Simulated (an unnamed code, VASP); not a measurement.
**InSb: VASP beside the unnamed code**

```
CELL_PARAMETERS angstrom
0.02623 3.27186 3.24563
3.27186 0.02623 3.24563
3.29809 3.29809 0.00000
ATOMIC_POSITIONS crystal
In 0.00136 0.00136 0.99864
Sb 0.24864 0.24864 0.25136
```

Change from the starting cell: strained cell.

Alike in both runs: functional r2SCAN; k mesh 10 × 10 × 10; occupations gaussian, width 0.1 eV; no spin polarisation.

The unnamed code relaxed the structure, and its values are those at the end. VASP's run is a single point on that final structure, the one shown.

```csv
,VASP,unnamed code
version,VASP 6.6.1,unnamed code
potentials or method,"VASP PAW PBE potentials, release 64 (In_d, Sb)","scalar-relativistic, plane waves, PAW"
plane-wave cutoff (eV),550,500
valence electrons in the cell,18,28
```

|  | VASP | unnamed code | unnamed code less VASP |
| --- | --- | --- | --- |
| gap on the k mesh at the Fermi level (eV) | 0.07 | 0.07 | +0.001 |
| least direct gap on the mesh (eV) | 0.07 | 0.07 | +0.001 |
| pressure (GPa) | 0.6 | 0.6 | +0.04 |

VASP's potentials were made for PBE, not for r2SCAN. The functional is the same, so the differences come from potentials, cutoffs and numerics. VASP's potentials hold 18 valence electrons a cell and the unnamed code's 28, so a difference there can come from the potentials and not from the codes. The unnamed code's warnings: stress scf threshold loose.

Spin-orbit coupling is off throughout.

Time and hardware:

|  | VASP | unnamed code |
| --- | --- | --- |
| wall time | not given | 60 s |
| run on | 1 core | 3 threads |
| processor | virtual AMD Turin | Intel Xeon at 2.3 GHz |
| launch command | `mpirun -np 1 vasp_std > vasp.out` | `dft run input.yaml --threads 3 --pin off --max-ram 6144MiB --backend cpu --events-out ev --progress --plain --runs-dir out` |

Each run was timed once on a shared host, so it is rough. The unnamed code's time covers its whole relaxation, of 4 steps. The unnamed code was a development build. These times show the scale of the cost.
